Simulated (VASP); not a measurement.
Runs of VASP 6.6.1 on Fe. The structure is that of space group P6_3/mmc (No. 194), or close to it. The cells are those of the table. 

```tsv
potentials or basis	cell	cutoff (eV)	second run	gap on the mesh (eV)	pressure (GPa)
VASP PAW PBE potentials, release 64 (Fe_sv)	a = 2.329, b = 2.329, c = 3.683 Å, angles 90.0, 90.0, 120.0°, 2 atoms	600	valence_matched	none	(a)
VASP PAW PBE potentials, release 64 (Fe)	a = 2.493, b = 2.493, c = 3.943 Å, angles 90.0, 90.0, 120.0°, 2 atoms	520	-	none	(b)
VASP PAW PBE potentials, release 64 (Fe)	a = 2.462, b = 2.462, c = 3.893 Å, angles 90.0, 90.0, 120.0°, 2 atoms	520	-	none	-11.9
VASP PAW PBE potentials, release 64 (Fe)	a = 2.430, b = 2.430, c = 3.843 Å, angles 90.0, 90.0, 120.0°, 2 atoms	520	-	none	-0.4
VASP PAW PBE potentials, release 64 (Fe)	a = 2.329, b = 2.329, c = 3.683 Å, angles 90.0, 90.0, 120.0°, 2 atoms	520	-	none	54.5
VASP PAW PBE potentials, release 64 (Fe)	a = 2.397, b = 2.397, c = 3.791 Å, angles 90.0, 90.0, 120.0°, 2 atoms	520	-	none	13.9
```

Alike in all rows: task single point; level PBEsol; no spin polarisation; k mesh 17 × 17 × 9; smearing fermi-dirac 0.1 eV.

Problem. Fill in the values left out.

Solution. (a) 49.9; (b) -20.9.

Caveats: the PAW data sets were made with another functional, which shifts forces and pressure a little; the run has no spin polarisation.

A gap of «none» marks levels without a gap at the run's occupations.

The runs don't all hold the same shells in valence.

Time and hardware: 6 timed runs behind this (PBEsol single point; inputs of 2 atoms) needed 45 to 94 s of wall time each (median 77 s), on one MPI rank of AMD EPYC 7R13 or AMD EPYC 9R45 (Zen 5). Launch command: `mpirun -np 1 vasp_std > vasp.out`. The hosts were shared, so the times are rough.
